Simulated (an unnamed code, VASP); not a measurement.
**One calculation of Ca, two programs**

```xyz
1
Lattice="0.0000 2.2644 2.2644 2.2644 0.0000 2.2644 2.2644 2.2644 0.0000" Properties=species:S:1:pos:R:3 pbc="T T T"
Ca    0.0000    0.0000    0.0000
```

Change from the starting cell: volume scaled by 0.609, to set the pressure.

Alike in both runs: task single point; functional LDA; k mesh 15 × 15 × 15; occupations fermi-dirac, width 0.08 eV; no spin polarisation.

|  | VASP | unnamed code |
| --- | --- | --- |
| version | VASP 6.6.1 | unnamed code |
| potentials or method | VASP PAW LDA potentials, release 64 (Ca_sv) | PAW with the unnamed code's default frozen-core files, scalar-relativistic |
| plane-wave cutoff (eV) | 520 | 420 |
| valence electrons in the cell | 10 | 10 |

VASP gave:

```
pressure (GPa) : 20.3
```

Problem. Estimate the unnamed code's values.

Solution. Pressure (GPa): 20.2.

LDA's correlation is that of Perdew and Zunger in VASP and of Perdew and Wang (1992) in the unnamed code.

Time and hardware:

|  | VASP | unnamed code |
| --- | --- | --- |
| wall time | not given | 1.4 s |
| run on | 1 core | 1 thread |
| processor | Intel Xeon 8259CL | Arm Neoverse V2 |
| launch command | `mpirun -np 1 vasp_std > vasp.out` | `dft run input.yaml --threads 1 --pin off --max-ram 3584MiB --backend cpu --events-out ev --progress --plain --runs-dir out` |

Each run was timed once on a shared host, so it is rough. A time includes anything else that the run computed. The unnamed code was a development build. These times show the scale of the cost.
